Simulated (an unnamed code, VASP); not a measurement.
## Al3Cu: VASP beside the unnamed code

```xyz
4
Lattice="3.9337 0.0000 0.0000 0.0000 3.9337 0.0000 0.0000 0.0000 3.7020" Properties=species:S:1:pos:R:3 pbc="T T T"
Al    0.0000    1.9668    1.8510
Al    1.9668    0.0000    1.8510
Al    1.9668    1.9668    0.0000
Cu    0.0000    0.0000    0.0000
```

Alike in both runs: task single point; functional LDA; k mesh 12 × 12 × 12; occupations gaussian, width 0.15 eV; no spin polarisation.

|  | VASP | unnamed code |
| --- | --- | --- |
| version | VASP 6.6.1 | unnamed code |
| potentials or method | VASP PAW LDA potentials, release 64 (Al, Cu), cutoff 520 eV | scalar-relativistic, plane waves, PAW |
| valence electrons in the cell | 20 | 28 |

|  | VASP | unnamed code | unnamed code less VASP |
| --- | --- | --- | --- |
| gap on the k mesh at the Fermi level (eV) | none | none | - |
| pressure (GPa) | 0.5 | 0.1 | -0.42 |
| traceless stress, the component that is largest in VASP (GPa) | 4.48 | 4.45 | -0.032 |

LDA's correlation is that of Perdew and Zunger in VASP and of Perdew and Wang (1992) in the unnamed code. A gap of «none» marks a metal or a gap that the smearing closes. VASP's potentials hold 20 valence electrons a cell and the unnamed code's 28, so a difference there can come from the potentials and not from the codes.

Run times:

|  | VASP | unnamed code |
| --- | --- | --- |
| wall time | not given | 19 s |
| run on | 1 core | 2 threads |
| processor | Intel Xeon 6975P-C | Arm Neoverse N1 |
| launch command | `mpirun -np 1 vasp_std > vasp.out` | `dft run input.yaml --threads 2 --pin off --max-ram 4096MiB --backend cpu --events-out ev --progress --plain --runs-dir out` |

Each time is that of a single run on a host shared with other jobs, which can slow it. A time includes anything else that the run computed. The unnamed code was a development build.
